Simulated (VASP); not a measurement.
The system is KPt.

```
CELL_PARAMETERS angstrom
3.00085 0.00000 0.00000
-1.50042 2.59881 0.00000
0.00000 0.00000 5.34558
ATOMIC_POSITIONS crystal
Pt 0.66667 0.33333 0.00000
K 0.00000 0.00000 0.50000
```

```yaml
Program: VASP 6.6.1
Task: relaxation of cell and atoms
Functional: r2SCAN
Potentials_or_basis: VASP PAW PBE potentials, release 64 (Pt, K_sv)
Cutoff: 600 eV
k_mesh: 10 × 10 × 5
Occupations: fermi-dirac, width 0.05 eV
Spin: no spin polarisation
```

At the start: pressure -1.9 GPa; volume 20.84 Å³/atom.

**Question.** Where does the relaxation end?

**Answer.** Over 5 steps the energy falls by 4.3 meV/atom and the volume is 20.22 Å³/atom (-3.0 %); space group P-6m2 (No. 187, to 0.1 Å) before and after.

The path:
```tsv
step	energy change (eV)	largest force (eV/Å)	pressure (GPa)	volume (Å³)
1	0.0000	0.0000	-1.92	41.69
2	-0.0080	0.0000	0.50	40.20
3	-0.0083	0.0000	0.07	40.42
4	-0.0087	0.0000	0.02	40.43
5	-0.0087	0.0000	0.01	40.44
```

Final structure:
```
Pt K
1.0
     2.96017    0.00000    0.00000
    -1.48009    2.56359    0.00000
     0.00000    0.00000    5.32845
Pt K
1 1
Direct
  0.66667 0.33333 0.00000
  0.00000 0.00000 0.50000
```

Caveat: the PAW data sets were made with another functional, which shifts forces and pressure a little.

Timing: the r2SCAN cell relaxation behind this (2 atoms in its input) needed 4.2 min of wall time on one MPI rank of Intel Xeon 6975P-C. Command: `mpirun -np 1 vasp_std > vasp.out`. The host was shared with other jobs, which can slow a run.
